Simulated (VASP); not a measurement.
# I (Pm-3m) in VASP: single point with LDA

Aim: the single point of I with LDA.

All numbers are computed with VASP 6.6.1; they aren't measurements. Logs are shortened: lines on timing, memory, paths and dates and some standing lists are left out, and cuts for length are marked.

## 1. The cell of the first run

Symmetry: Pm-3m, No. 221, cubic system. Conventional cell: a = 2.935 Å, b = 2.935 Å, c = 2.935 Å, α = 90.00°, β = 90.00°, γ = 90.00°. Within 3.9 Å of I (site symmetry m-3m) lie 6 I at 2.94 Å.

## 2. Single point, LDA

Input file INCAR:

```
  PREC = Accurate
  ENCUT = 520
  EDIFF = 1E-6
  ISMEAR = -1
  SIGMA = 0.05
  LREAL = F
  LASPH = T
  NELM = 60
  ALGO = Normal
  ISIF = 2
  LWAVE = F
  LCHARG = T
  LELF = T
  LVHAR = T
  NBANDS = 10
```

Input file KPOINTS:

```
Automatic mesh
0
Gamma
  13 13 13
```

Input file POSCAR:

```
I
1.0
    2.9353130374      0.0000000000      0.0000000000
    0.0000000000      2.9353130374      0.0000000000
    0.0000000000      0.0000000000      2.9353130374
I
1
Direct
    0.0000000000      0.0000000000      0.0000000000
```

Potentials or basis: VASP PAW LDA potentials, release 64 (I).

Run with:

```console
cat potpaw_LDA.64/I/POTCAR > POTCAR
mpirun -np 1 vasp_std > vasp.out
```

OUTCAR:

```text
PREC = Accurate
   ENCUT = 520
   EDIFF = 1E-6
   ISMEAR = -1
   LREAL = F
   LASPH = T
   NELM = 60
   ISIF = 2

 ion  position               nearest neighbor table
   1  0.000  0.000  0.000-

  LATTYP: Found a simple cubic cell.
 ALAT       =     2.9353130374

  Lattice vectors:

 A1 = (   2.9353130374,   0.0000000000,   0.0000000000)
 A2 = (   0.0000000000,   2.9353130374,   0.0000000000)
 A3 = (   0.0000000000,   0.0000000000,   2.9353130374)

Analysis of symmetry for initial positions (statically):
=====================================================================
 Subroutine PRICEL returns:
 Original cell was already a primitive cell.

 Routine SETGRP: Setting up the symmetry group for a
 simple cubic supercell.

 Subroutine GETGRP returns: Found 48 space group operations
 (whereof 48 operations were pure point group operations)
 out of a pool of 48 trial point group operations.

The static configuration has the point symmetry O_h .

Analysis of symmetry for dynamics (positions and initial velocities):
=====================================================================
 Subroutine PRICEL returns:
 Original cell was already a primitive cell.

 Routine SETGRP: Setting up the symmetry group for a
 simple cubic supercell.

 Subroutine GETGRP returns: Found 48 space group operations
 (whereof 48 operations were pure point group operations)
 out of a pool of 48 trial point group operations.

The dynamic configuration has the point symmetry O_h .

 Subroutine INISYM returns: Found 48 space group operations
 (whereof 48 operations are pure point group operations),
 and found     1 'primitive' translations

----------------------------------------------------------------------------------------

                                     Primitive cell

  volume of cell :      25.2908

  direct lattice vectors                    reciprocal lattice vectors
     2.935313037  0.000000000  0.000000000     0.340679167  0.000000000  0.000000000
     0.000000000  2.935313037  0.000000000     0.000000000  0.340679167  0.000000000
     0.000000000  0.000000000  2.935313037     0.000000000  0.000000000  0.340679167

  length of vectors
     2.935313037  2.935313037  2.935313037     0.340679167  0.340679167  0.340679167

  position of ions in fractional coordinates (direct lattice)
     0.000000000  0.000000000  0.000000000

  ion indices of the primitive-cell ions
   primitive index   ion index
                 1           1

----------------------------------------------------------------------------------------

 KPOINTS: Automatic mesh

Automatic generation of k-mesh.
 Grid dimensions read from file:
 generate k-points for:   13   13   13

 Generating k-lattice:

  Cartesian coordinates                     Fractional coordinates (reciprocal lattice)
     0.026206090  0.000000000  0.000000000     0.076923077  0.000000000  0.000000000
     0.000000000  0.026206090  0.000000000     0.000000000  0.076923077  0.000000000
     0.000000000  0.000000000  0.026206090     0.000000000  0.000000000  0.076923077

  Length of vectors
     0.026206090  0.026206090  0.026206090

  Shift w.r.t. Gamma in fractional coordinates (k-lattice)
     0.000000000  0.000000000  0.000000000

 Subroutine IBZKPT returns following result:
 ===========================================

 Found     84 irreducible k-points:

 Following reciprocal coordinates:
            Coordinates               Weight
  0.000000  0.000000  0.000000      1.000000
  0.076923  0.000000  0.000000      6.000000
  0.153846  0.000000  0.000000      6.000000
  0.230769  0.000000  0.000000      6.000000
  0.307692  0.000000  0.000000      6.000000
  0.384615  0.000000  0.000000      6.000000
[... 16 lines left out ...]
  0.307692  0.307692  0.000000     12.000000
  0.384615  0.307692  0.000000     24.000000
 [... further k-points ...]
   k-points           NKPTS =     84   k-points in BZ     NKDIM =     84   number of bands    NBANDS=     10
   number of dos      NEDOS =    301   number of ions     NIONS =      1
   total plane-waves  NPLWV =  13824
   dimension x,y,z NGX =    24 NGY =   24 NGZ =   24
   dimension x,y,z NGXF=    48 NGYF=   48 NGZF=   48
   ions per type =               1
   NGX,Y,Z   is equivalent  to a cutoff of  13.59, 13.59, 13.59 a.u.
   NGXF,Y,Z  is equivalent  to a cutoff of  27.19, 27.19, 27.19 a.u.
 SYSTEM =  unknown system
   PREC   = accura    normal or accurate (medium, high low for compatibility)
   ISTART =      0    job   : 0-new  1-cont  2-samecut
   ICHARG =      2    charge: 1-file 2-atom 10-const
   ISPIN  =      1    spin polarized calculation?
   LNONCOLLINEAR =      F non collinear calculations
   LSORBIT =      F    spin-orbit coupling
   LASPH  =      T    aspherical Exc in radial PAW
   ENCUT  =  520.0 eV  38.22 Ry    6.18 a.u.   5.46  5.46  5.46*2*pi/ulx,y,z
   NELM   =     60;   NELMIN=  2; NELMDL= -5     # of ELM steps
   EDIFF  = 0.1E-05   stopping-criterion for ELM
   LREAL  =      F    real-space projection
   EDIFFG = 0.1E-04   stopping-criterion for IOM
   NSW    =      0    number of steps for IOM
   IBRION =     -1    ionic relax: 0-MD 1-quasi-New 2-CG
   NFREE  =      0    steps in history (QN), initial steepest desc. (CG)
   ISIF   =      2    stress and relaxation
   ISYM   =      2    0-nonsym 1-usesym 2-fastsym
   POTIM  = 0.5000    time-step for ionic-motion
   TEBEG  =    0.0;   TEEND  =   0.0 temperature during run
   PSTRESS=    0.0 pullay stress
   NELECT =       7.0000    total number of electrons
   NUPDOWN=      -1.0000    fix difference up-down
   EMIN   =  10.00;   EMAX   =-10.00  energy-range for DOS
   EFERMI =   0.00;   METHOD = LEGACY
   ISMEAR =    -1;   SIGMA  =   0.05  broadening in eV -4-tet -1-fermi 0-gaus
   EFERMI_NEDOS =   21; number of points for ismear=-14 and -15
   IALGO  =     38    algorithm
   IMIX   =      4    mixing-type and parameters
     AMIX     =   0.40;   BMIX     =  1.00
     AMIX_MAG =   1.60;   BMIX_MAG =  1.00
  volume/ion in A,a.u.               =      25.29       170.67
  Fermi-wavevector in a.u.,A,eV,Ry     =   1.066890  2.016130 15.486897  1.138255
  Thomas-Fermi vector in A             =   2.202489
   LORBIT       =      0    0 simple, 1 ext, 2 COOP (PROOUT), +10 PAW based schemes
   GGA     = CA    functional components
   LHFCALC =     F    Hartree Fock is set to
   AEXX    =    0.0000 exact exchange contribution
   IVDW    =     0    specifies the selected vdW correction
   LEPSILON=     F    determine dielectric tensor
   LRPA    =     F    only Hartree local field effects (RPA)
 non-spin polarized calculation
  energy-cutoff  :      520.00
  volume of cell :       25.29
 maximum number of plane-waves:       707
 NGX is ok and might be reduce to    24

 number of electron       6.9999999 magnetization

 Free energy of the ion-electron system (eV)
  ---------------------------------------------------
  ext. energy  EPLUGINS =         0.00000000
  ---------------------------------------------------
  free energy    TOTEN  =        -0.84773678 eV

  energy without entropy =       -0.84309625  energy(sigma->0) =       -0.84541652

 E-fermi :  10.5686     XC(G=0): -10.6548

 val. band max:       10.4947709102   @ k =   0.3077   0.1538   0.0769
 cond. band min:      10.5743753455   @ k =   0.3846   0.0769   0.0769
 fundamental gap:      0.0796044353
 Fermi energy:        10.5685697603

 k-point     1 :       0.0000    0.0000    0.0000
  band No.  band energies     occupation
      1      -7.3267      2.00000
      2      10.0263      1.99996
      3      10.0263      1.99996
      4      10.0263      1.99996
      5      15.3819      0.00000
      6      15.3819      0.00000
      7      16.5997      0.00000
      8      28.9689      0.00000
      9      28.9798      0.00000
     10      29.0216      0.00000

 k-point     2 :       0.0769    0.0000    0.0000
  band No.  band energies     occupation
      1      -7.2400      2.00000
      2       9.0547      2.00000
      3      10.1053      1.99981
      4      10.1053      1.99981
      5      15.4572      0.00000
      6      15.9745      0.00000
      7      17.2224      0.00000
      8      27.3963      0.00000
      9      27.3963      0.00000
     10      28.0633      0.00000

 k-point     3 :       0.1538    0.0000    0.0000
  band No.  band energies     occupation
      1      -6.9850      2.00000
      2       7.1889      2.00000
      3      10.3334      1.98203
      4      10.3334      1.98203
      5      15.6806      0.00000
      6      16.4494      0.00000
      7      19.3283      0.00000
      8      25.5868      0.00000
      9      25.5868      0.00000
     10      26.4132      0.00000

 k-point     4 :       0.2308    0.0000    0.0000
  band No.  band energies     occupation
      1      -6.5792      2.00000
      2       5.2640      2.00000
      3      10.6825      0.18584
      4      10.6825      0.18584
      5      16.0429      0.00000
      6      16.9196      0.00000
      7      21.8386      0.00000
      8      23.9366      0.00000
      9      23.9366      0.00000
     10      24.7522      0.00000
[... 222 lines left out ...]
 k-point    22 :       0.4615    0.2308    0.0000
  band No.  band energies     occupation
      1      -4.3999      2.00000
      2       2.0736      2.00000
      3       7.2012      2.00000
      4      12.3889      0.00000
      5      14.3413      0.00000
      6      19.1486      0.00000
      7      21.3735      0.00000
      8      21.5523      0.00000
      9      24.7414      0.00000
     10      25.8656      0.00000

 k-point    23 :       0.3077    0.3077    0.0000
  band No.  band energies     occupation
      1      -4.7901      2.00000
      2       4.5600      2.00000
      3       4.8489      2.00000
      4      12.1661      0.00000
      5      14.6190      0.00000
      6      18.4457      0.00000
      7      23.3983      0.00000
      8      23.8943      0.00000
      9      23.9476      0.00000
     10      24.3104      0.00000

 k-point    24 :       0.3846    0.3077    0.0000
  band No.  band energies     occupation
      1      -4.2487      2.00000
      2       3.3241      2.00000
      3       5.1720      2.00000
      4      12.5539      0.00000
      5      13.4366      0.00000
      6      19.1062      0.00000
      7      22.5807      0.00000
      8      22.8422      0.00000
      9      24.1845      0.00000
     10      24.8126      0.00000

 [... further k-points ...]

------------------------ aborting loop because EDIFF is reached ----------------------------------------

  FORCE on cell =-STRESS in cart. coord.  units (eV):
  Direction    XX          YY          ZZ          XY          YZ          ZX
  --------------------------------------------------------------------------------------
  -------------------------------------------------------------------------------------
  Total        5.5559405      5.5559405      5.5559405      0.0000000     -0.0000000      0.0000000
  in kB      351.9693945    351.9693945    351.9693945      0.0000000     -0.0000000      0.0000000
  external PRESSURE =     351.9693945 kB  Pullay stress =       0.0000000 kB

 VOLUME and BASIS-vectors are now :
 -----------------------------------------------------------------------------
  energy-cutoff  :      520.00
  volume of cell :       25.29
      direct lattice vectors                 reciprocal lattice vectors
     2.935313037  0.000000000  0.000000000     0.340679167  0.000000000  0.000000000
     0.000000000  2.935313037  0.000000000     0.000000000  0.340679167  0.000000000
     0.000000000  0.000000000  2.935313037     0.000000000  0.000000000  0.340679167

 POSITION                                       TOTAL-FORCE (eV/Angst)
 -----------------------------------------------------------------------------------
      0.00000      0.00000      0.00000         0.000000      0.000000      0.000000
 -----------------------------------------------------------------------------------
    total drift:                               -0.000000      0.000000      0.000000

  FREE ENERGIE OF THE ION-ELECTRON SYSTEM (eV)
  ---------------------------------------------------
  free  energy   TOTEN  =        -0.8477367782 eV

  energy  without entropy=       -0.8430962527  energy(sigma->0) =       -0.84541652
```

It took 9.8 s on 1 thread of Intel Xeon 8481C, shared host; peak memory 0.14 GiB.

What came out:

| Quantity | Value |
| --- | --- |
| Free energy | -0.8477 eV |
| Pressure | 35.2 GPa |
| Band gap on the k mesh | zero (an odd number of electrons rules out a gap without spin polarisation) |

Caveat: the cell stands under pressure; spin-orbit coupling is left out, which moves the levels of the heavy elements; an odd number of electrons without spin polarisation forces a metal; a magnetic or distorted state may lie lower.

The gap in the log of VASP goes by the Fermi energy; the results here count the filled bands.